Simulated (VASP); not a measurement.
# KF (Pm-3m) in VASP: notebook, part 2 of 2

VASP 6.6.1. The steps go on from the part before.

### Step 3. Single point, PBE

INCAR reads:

```
ALGO = Normal
EDIFF = 1E-6
ENCUT = 600
GGA = PE
GGA_COMPAT = False
ISIF = 2
ISMEAR = 0
LASPH = True
LCHARG = False
LREAL = False
LWAVE = False
NBANDS = 15
NELM = 120
PREC = Accurate
SIGMA = 0.01
```

KPOINTS reads:

```
k-points
0
Gamma
  4 4 4
```

POSCAR reads:

```
KF
1.0
    3.1788706815      0.0000000000      0.0000000000
    0.0000000000      3.1788706815      0.0000000000
    0.0000000000      0.0000000000      3.1788706815
K F
1 1
Direct
    0.0000000000      0.0000000000      0.0000000000
    0.5000000000      0.5000000000      0.5000000000
```

Potentials or basis: VASP PAW PBE potentials, release 64 (K_sv, F).

Launch:

```console
$ cat potpaw_PBE.64/K_sv/POTCAR potpaw_PBE.64/F/POTCAR > POTCAR
$ mpirun -np 1 vasp_std > vasp.out
```

Wall time 17 s (1 thread of AMD EPYC 7R13, shared host); peak memory 0.12 GiB.

The run converged. Its results:

```yaml
Free_energy: -8.0699 eV
Pressure: 3.0 GPa
Band_gap_on_the_k_mesh: 6.80 eV, indirect (least direct gap 6.84 eV)
```

Levels at points of the mesh, in eV from the valence-band top:
```
           k point  band 5  band 6  band 7  band 8  band 9  band 10  band 11  band 12
(0.00, 0.00, 0.00)   -9.79   -0.04   -0.04   -0.04    6.80     8.38     8.38    14.29
(0.50, 0.00, 0.00)   -9.65   -1.33   -0.19   -0.19    9.44     9.85    11.62    12.81
(0.50, 0.50, 0.00)   -9.55   -0.63   -0.63    0.00    8.67     9.24    12.17    12.17
(0.50, 0.50, 0.50)  -10.47   -1.17   -1.17   -1.17   10.78    10.78    10.78    16.07
```

Caveat: the k points lie up to 0.49 Å⁻¹ apart.

### Step 4. Single point, PBEsol

INCAR reads:

```
SYSTEM = KF
PREC = Accurate
ENCUT = 600
EDIFF = 1E-6
ISMEAR = 0
SIGMA = 0.01
LREAL = .FALSE.
LASPH = .TRUE.
NELM = 120
ALGO = Normal
ISIF = 2
LWAVE = .FALSE.
LCHARG = .TRUE.
GGA = PS
LELF = .TRUE.
LVHAR = .TRUE.
NBANDS = 15
GGA_COMPAT = .FALSE.
```

KPOINTS reads:

```
Automatic mesh
0
G
  4 4 4
  0 0 0
```

POSCAR is that of step 3.

Potentials or basis: VASP PAW PBE potentials, release 64 (K_sv, F).

Launch:

```console
$ cat potpaw_PBE.64/K_sv/POTCAR potpaw_PBE.64/F/POTCAR > POTCAR
$ mpirun -np 1 vasp_std > vasp.out
```

OUTCAR:

```text
SYSTEM = KF
   PREC = Accurate
   ENCUT = 600
   EDIFF = 1E-6
   ISMEAR = 0
   LREAL = .FALSE.
   LASPH = .TRUE.
   NELM = 120
   ISIF = 2
   GGA = PS

 ion  position               nearest neighbor table
   1  0.000  0.000  0.000-   2 2.75   2 2.75   2 2.75   2 2.75   2 2.75   2 2.75   2 2.75   2 2.75

   2  0.500  0.500  0.500-   1 2.75   1 2.75   1 2.75   1 2.75   1 2.75   1 2.75   1 2.75   1 2.75

  LATTYP: Found a simple cubic cell.
 ALAT       =     3.1788706815

  Lattice vectors:

 A1 = (   3.1788706815,   0.0000000000,   0.0000000000)
 A2 = (   0.0000000000,   3.1788706815,   0.0000000000)
 A3 = (   0.0000000000,   0.0000000000,   3.1788706815)

Analysis of symmetry for initial positions (statically):
=====================================================================
 Subroutine PRICEL returns:
 Original cell was already a primitive cell.

 Routine SETGRP: Setting up the symmetry group for a
 simple cubic supercell.

 Subroutine GETGRP returns: Found 48 space group operations
 (whereof 48 operations were pure point group operations)
 out of a pool of 48 trial point group operations.

The static configuration has the point symmetry O_h .

[... 160 lines left out ...]
      6      -1.9524      2.00000
      7      -1.9524      2.00000
      8      -1.9524      2.00000
      9       4.7046      0.00000
     10       6.3664      0.00000
     11       6.3664      0.00000
     12      12.4041      0.00000
     13      12.4041      0.00000
     14      12.4041      0.00000
[... 149 lines left out ...]
      2     -20.5642      2.00000
      3     -12.2709      2.00000
      4     -12.2709      2.00000
      5     -12.2709      2.00000
      6      -3.1132      2.00000
      7      -3.1132      2.00000
      8      -3.1132      2.00000
      9       8.7997      0.00000
     10       8.7997      0.00000
     11       8.7997      0.00000
     12      13.9679      0.00000
     13      13.9679      0.00000
     14      13.9679      0.00000
     15      14.2970      0.00000

------------------------ aborting loop because EDIFF is reached ----------------------------------------

  FORCE on cell =-STRESS in cart. coord.  units (eV):
  Direction    XX          YY          ZZ          XY          YZ          ZX
  --------------------------------------------------------------------------------------
  -------------------------------------------------------------------------------------
  Total       -0.0080676     -0.0080676     -0.0080676      0.0000000      0.0000000      0.0000000
  in kB       -0.4023789     -0.4023789     -0.4023789      0.0000000      0.0000000      0.0000000
  external PRESSURE =      -0.4023789 kB  Pullay stress =       0.0000000 kB

 VOLUME and BASIS-vectors are now :
 -----------------------------------------------------------------------------
  energy-cutoff  :      600.00
  volume of cell :       32.12
      direct lattice vectors                 reciprocal lattice vectors
     3.178870681  0.000000000  0.000000000     0.314577125  0.000000000  0.000000000
     0.000000000  3.178870681  0.000000000     0.000000000  0.314577125  0.000000000
     0.000000000  0.000000000  3.178870681     0.000000000  0.000000000  0.314577125

 POSITION                                       TOTAL-FORCE (eV/Angst)
 -----------------------------------------------------------------------------------
      0.00000      0.00000      0.00000         0.000000      0.000000      0.000000
      1.58944      1.58944      1.58944         0.000000      0.000000      0.000000
 -----------------------------------------------------------------------------------
    total drift:                                0.000000      0.000000      0.000000

  FREE ENERGIE OF THE ION-ELECTRON SYSTEM (eV)
  ---------------------------------------------------
  free  energy   TOTEN  =        -8.3577356997 eV

  energy  without entropy=       -8.3577356997  energy(sigma->0) =       -8.35773570
```

Wall time 17 s (1 thread of AMD EPYC 7R13, shared host); peak memory 0.13 GiB.

Results:

```
Free energy            : -8.3577 eV
Pressure               : 0.0 GPa
Band gap on the k mesh : 6.62 eV, indirect (least direct gap 6.66 eV)
```

Caveat: the k points lie up to 0.49 Å⁻¹ apart; the PAW data sets were made with another functional, which shifts forces and pressure a little. As with any semilocal functional, this PBEsol gap is likely too small.

### Step 5. Single point, r2SCAN

POSCAR is that of step 4.

INCAR.step1 reads:

```
SYSTEM = KF
PREC = Accurate ; ENCUT = 660
ISMEAR = 0 ; SIGMA = 0.01
LREAL = .FALSE. ; LASPH = .TRUE.
NELM = 120 ; NBANDS = 15
GGA = PE ; ALGO = Normal
EDIFF = 1E-5 ; LWAVE = .TRUE.
LCHARG = .FALSE. ; GGA_COMPAT = .FALSE.
```

INCAR.step2 reads:

```
SYSTEM = KF
PREC = Accurate ; ENCUT = 660
EDIFF = 1E-6 ; ISMEAR = 0
SIGMA = 0.01 ; LREAL = .FALSE.
LASPH = .TRUE. ; NELM = 120
ALGO = Normal ; ISIF = 2
LWAVE = .FALSE. ; LCHARG = .TRUE.
METAGGA = R2SCAN ; LMIXTAU = .TRUE.
LELF = .TRUE. ; LVHAR = .TRUE.
NBANDS = 15 ; ISTART = 1
GGA_COMPAT = .FALSE.
```

KPOINTS reads:

```
regular mesh
0
G
  4 4 4
  0 0 0
```

Launch:

```console
$ cat potpaw_PBE.64/K_sv/POTCAR potpaw_PBE.64/F/POTCAR > POTCAR
$ cp INCAR.step1 INCAR
$ mpirun -np 1 vasp_std > vasp.out
$ cp INCAR.step2 INCAR
$ mpirun -np 1 vasp_std > vasp.out
```

Run time: 68 s. Hardware: 1 thread of AMD EPYC 7R13, shared host; peak memory 0.13 GiB.

It converged, with:

```
Free energy            : -14.8646 eV
Pressure               : 0.0 GPa
Band gap on the k mesh : 7.73 eV, indirect (least direct gap 7.77 eV)
```

Levels at points of the mesh, in eV from the valence-band top:
```csv
k point,band 4,band 5,band 6,band 7,band 8,band 9,band 10,band 11,band 12,band 13
"(0.00, 0.00, 0.00)",-10.03,-10.03,-0.03,-0.03,-0.03,7.73,9.10,9.10,15.23,15.23
"(0.50, 0.00, 0.00)",-9.89,-9.89,-1.29,-0.18,-0.18,10.18,10.73,12.64,13.72,13.72
"(0.50, 0.50, 0.00)",-10.96,-9.79,-0.62,-0.62,0.00,9.49,10.07,13.07,13.07,16.29
"(0.50, 0.50, 0.50)",-10.71,-10.71,-1.15,-1.15,-1.15,11.64,11.64,11.64,17.05,17.05
```

Caveat: the k points lie up to 0.49 Å⁻¹ apart; the PAW data sets were made with another functional, which shifts forces and pressure a little. r2SCAN opens gaps a little over a GGA but as a rule still falls short of measured ones.

### Step 6. Single point, r2SCAN

POSCAR is that of step 5.

INCAR.step1 reads:

```
ALGO     = Normal         # electronic algorithm
EDIFF    = 1E-5           # SCF threshold, eV
ENCUT    = 660            # plane-wave cutoff, eV
GGA      = PE             # functional
GGA_COMPAT= F            
ISMEAR   = 0              # smearing method
LASPH    = T              # aspherical terms in the spheres
LCHARG   = F              # write CHGCAR
LREAL    = F              # projectors in reciprocal space
LWAVE    = T              # write WAVECAR
NBANDS   = 15             # bands
NELM     = 120            # most SCF steps
PREC     = Accurate       # precision mode
SIGMA    = 0.01           # smearing width, eV
```

INCAR.step2 reads:

```
ALGO     = Normal         # electronic algorithm
EDIFF    = 1E-6           # SCF threshold, eV
ENCUT    = 660            # plane-wave cutoff, eV
GGA_COMPAT= F            
ISIF     = 2              # what is computed and relaxed
ISMEAR   = 0              # smearing method
ISTART   = 1            
LASPH    = T              # aspherical terms in the spheres
LCHARG   = F              # write CHGCAR
LMIXTAU  = T            
LREAL    = F              # projectors in reciprocal space
LWAVE    = F              # write WAVECAR
METAGGA  = R2SCAN         # meta-GGA
NBANDS   = 15             # bands
NELM     = 120            # most SCF steps
PREC     = Accurate       # precision mode
SIGMA    = 0.01           # smearing width, eV
```

KPOINTS reads:

```
k-points
0
Gamma
  4 4 4
```

Potentials or basis: VASP PAW PBE potentials, release 64 (K_sv, F).

Launch:

```console
$ cat potpaw_PBE.64/K_sv/POTCAR potpaw_PBE.64/F/POTCAR > POTCAR
$ cp INCAR.step1 INCAR
$ mpirun -np 1 vasp_std > vasp.out
$ cp INCAR.step2 INCAR
$ mpirun -np 1 vasp_std > vasp.out
```

It took 67 s on 1 thread of AMD EPYC 7R13, shared host; peak memory 0.13 GiB.

It converged, with:

```
Free energy            : -14.8646 eV
Pressure               : 0.0 GPa
Band gap on the k mesh : 7.73 eV, indirect (least direct gap 7.77 eV)
```

Levels at points of the mesh, in eV from the valence-band top:
```csv
k point,band 4,band 5,band 6,band 7,band 8,band 9,band 10,band 11,band 12,band 13
"(0.00, 0.00, 0.00)",-10.03,-10.03,-0.03,-0.03,-0.03,7.73,9.10,9.10,15.23,15.23
"(0.50, 0.00, 0.00)",-9.89,-9.89,-1.29,-0.18,-0.18,10.18,10.73,12.64,13.72,13.72
"(0.50, 0.50, 0.00)",-10.96,-9.79,-0.62,-0.62,0.00,9.49,10.07,13.07,13.07,16.29
"(0.50, 0.50, 0.50)",-10.71,-10.71,-1.15,-1.15,-1.15,11.64,11.64,11.64,17.05,17.05
```

Caveat: the k points lie up to 0.49 Å⁻¹ apart; the PAW data sets were made with another functional, which shifts forces and pressure a little. A k mesh can miss the band edges.

### Step 7. Overview

| level | cutoff (eV) | gap on the mesh (eV) | pressure (GPa) |
| --- | --- | --- | --- |
| PBE | 600 | 6.80 | 3.0 |
| PBEsol | 600 | 6.62 | 0.0 |
| r2SCAN | 660 | 7.73 | 0.0 |

Alike in all rows: task single point; potentials or basis VASP PAW PBE potentials, release 64 (K_sv, F); no spin polarisation; cell as given; k mesh 4 × 4 × 4; smearing gaussian 0.01 eV.

Caveats: all runs use coarse meshes; the PAW data sets were made with another functional, which shifts forces and pressure a little (some runs).

Absolute energies hang on the potentials; compare differences alone.
